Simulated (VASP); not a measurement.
A run of VASP 6.6.1 is set up as follows.

POSCAR

```
Fe
1.0
   -1.3419230302      1.3419230302      1.3419230302
    1.3419230302     -1.3419230302      1.3419230302
    1.3419230302      1.3419230302     -1.3419230302
Fe
1
Direct
    0.0000000000      0.0000000000      0.0000000000
```

Contents of INCAR.step1:

```
SYSTEM = Fe
PREC     = Accurate       ! precision mode
ENCUT    = 520            ! plane-wave cutoff, eV
ISMEAR   = -1             ! smearing method
SIGMA    = 0.1            ! smearing width, eV
LREAL    = .False.        ! projectors in reciprocal space
LASPH    = .True.         ! aspherical terms in the spheres
NELM     = 60             ! most SCF steps
NBANDS   = 10             ! bands
GGA      = PE             ! functional
ALGO     = Normal         ! electronic algorithm
EDIFF    = 1E-4           ! SCF threshold, eV
LWAVE    = .True.         ! write WAVECAR
LCHARG   = .False.        ! write CHGCAR
```

File INCAR.step2:

```
SYSTEM = Fe
PREC     = Accurate       ! precision mode
ENCUT    = 520            ! plane-wave cutoff, eV
EDIFF    = 1E-6           ! SCF threshold, eV
ISMEAR   = -1             ! smearing method
SIGMA    = 0.1            ! smearing width, eV
LREAL    = .False.        ! projectors in reciprocal space
LASPH    = .True.         ! aspherical terms in the spheres
NELM     = 60             ! most SCF steps
ALGO     = Normal         ! electronic algorithm
ISIF     = 2              ! what is computed and relaxed
LWAVE    = .False.        ! write WAVECAR
LCHARG   = .False.        ! write CHGCAR
METAGGA  = R2SCAN         ! meta-GGA
LMIXTAU  = .True.       
NBANDS   = 10             ! bands
ISTART   = 1
```

KPOINTS

```
Automatic mesh
0
Gamma
  17 17 17
  0 0 0
```

Potentials or basis: VASP PAW PBE potentials, release 64 (Fe).

Launch:

```console
$ cat potpaw_PBE.64/Fe/POTCAR > POTCAR
$ cp INCAR.step1 INCAR
$ mpirun -np 1 vasp_std > vasp.out
$ cp INCAR.step2 INCAR
$ mpirun -np 1 vasp_std > vasp.out
```

Task: Predict the pressure.

Result: 17.7 GPa.

Task: Estimate the band gap on the k mesh.

Result: Zero (band 4 reaches 8.61 eV, above the bottom of band 5 at 6.29 eV).

Caveat: the PAW data sets were made with another functional, which shifts forces and pressure a little; the run has no spin polarisation. Spin polarisation is off, so any magnetic state and its effect on volume and gap are missing.

Cost: the r2SCAN single point behind this needed 70 s (wall time) on one MPI rank of Intel Xeon Platinum 8259CL (Skylake/Cascade Lake). The host was shared, so the time is rough.
